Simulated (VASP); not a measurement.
Input of a VASP 6.6.1 run:

File INCAR:

```
SYSTEM = I
ALGO = Normal
EDIFF = 1E-6
ENCUT = 520
GGA = CA
ISIF = 2
ISMEAR = -1
LASPH = .TRUE.
LCHARG = .TRUE.
LELF = .TRUE.
LREAL = .FALSE.
LVHAR = .TRUE.
LWAVE = .FALSE.
NBANDS = 10
NELM = 80
PREC = Accurate
SIGMA = 0.05
```

Contents of KPOINTS:

```
k-points
0
G
  15 15 15
  0 0 0
```

Contents of POSCAR:

```
I
1.0
   -1.7633528282      1.7633528282      1.7633528282
    1.7633528282     -1.7633528282      1.7633528282
    1.7633528282      1.7633528282     -1.7633528282
I
1
Direct
    0.0000000000      0.0000000000      0.0000000000
```

Potentials or basis: VASP PAW LDA potentials, release 64 (I).

Run with:

```bash
$ cat potpaw_LDA.64/I/POTCAR > POTCAR
$ mpirun -np 1 vasp_std > vasp.out
```

(1) Predict the band gap on the k mesh.

(2) Predict the pressure.

Results:

(1) zero (an odd number of electrons rules out a gap without spin polarisation).

(2) 35.0 GPa.

Caveat: the cell stands under pressure; spin-orbit coupling is left out, which moves the levels of the heavy elements; an odd number of electrons without spin polarisation forces a metal; a magnetic or distorted state may lie lower.

Cost: the LDA single point behind this took 7.8 s of wall time on one MPI rank of Intel Xeon 8481C. The host was shared, so the time is rough.
